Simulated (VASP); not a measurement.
Here is a VASP 6.6.1 calculation.

INCAR

```
  PREC = Accurate
  ENCUT = 520
  EDIFF = 1E-7
  ISMEAR = 1
  SIGMA = 0.1
  LREAL = False
  LASPH = True
  NELM = 100
  ALGO = Normal
  ISIF = 2
  LWAVE = False
  LCHARG = False
  GGA = CA
  NBANDS = 16
```

File KPOINTS:

```
regular mesh
0
Gamma
  5 5 5
```

POSCAR

```
ThS
1.0
    0.0000000000      2.8410000000      2.8410000000
    2.8410000000      0.0000000000      2.8410000000
    2.8410000000      2.8410000000      0.0000000000
Th S
1 1
Direct
    0.0088069711      0.0088069711     -0.0088069711
    0.5087924689      0.5087924689      0.4912075311
```

Potentials or basis: VASP PAW LDA potentials, release 64 (Th, S).

The run is started by

```bash
$ cat potpaw_LDA.64/Th/POTCAR potpaw_LDA.64/S/POTCAR > POTCAR
$ mpirun -np 1 vasp_std > vasp.out
```

Problem. What does it give for the pressure?

Solution. -3.2 GPa.

Problem. What does it give for the band gap on the k mesh?

Solution. Zero (bands 9 and 10 overlap by 0.67 eV).

Caveat: the k points lie up to 0.38 Å⁻¹ apart, too coarse for converged energies and pressures of a metal; spin-orbit coupling is left out, which moves the levels of the heavy elements.

Run time: the LDA single point behind this (2 atoms in its input) took 16 s on one MPI rank of Intel Xeon 6975P-C (Granite Rapids). The host was shared with other jobs.
